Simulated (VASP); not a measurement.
# AlRu4: single point with PBE

AlRu4:

```
Al Ru
1.0
     2.75517    0.00000    0.00000
    -1.37759    2.38605    0.00000
     0.00000    0.00000   10.55511
Al Ru
1 4
Direct
  0.00000 0.00000 0.00000
  0.33333 0.66667 0.79959
  0.33333 0.66667 0.40114
  0.66667 0.33333 0.20041
  0.66667 0.33333 0.59886
```

The cell was generated, and may not be a known phase.

| Property | Result |
| --- | --- |
| Program | VASP 6.6.1 |
| Task | single point |
| Functional | PBE |
| Potentials or basis | VASP PAW PBE potentials, release 64 (Al, Ru_pv) |
| Cutoff | 500 eV |
| k mesh | 7 × 7 × 2 |
| Occupations | gaussian, width 0.2 eV |
| Spin | no spin polarisation |

```yaml
Pressure: 0.1 GPa
Largest_force: 0.012 eV/Å
Band_gap_on_the_k_mesh: zero (an odd number of electrons rules out a gap without spin polarisation)
```

Forces in eV/Å, atoms in the order of the input:
```
Al   0.000  0.000  0.000
Ru   0.000  0.000 -0.004
Ru   0.000  0.000 -0.012
Ru   0.000  0.000  0.004
Ru   0.000  0.000  0.012
```

Stress tensor (GPa, compression positive):
```
-0.04  0.00  0.00
 0.00 -0.04  0.00
 0.00  0.00  0.26
```

Levels at points of the mesh, in eV from the Fermi level:
| k point | band 27 | band 28 | band 29 | band 30 | band 31 | band 32 |
| --- | --- | --- | --- | --- | --- | --- |
| (0.00, 0.00, 0.00) | -1.98 | -1.39 | -0.99 | -0.99 | -0.14 | 0.02 |
| (0.00, 0.00, 0.50) | -1.98 | -1.98 | -0.97 | -0.97 | -0.02 | -0.02 |

It took 28 s on 1 thread of Intel Xeon 8481C (shared host), peak memory 0.19 GiB.

Caveat: the k points lie up to 0.38 Å⁻¹ apart, too coarse for converged energies and pressures of a metal.
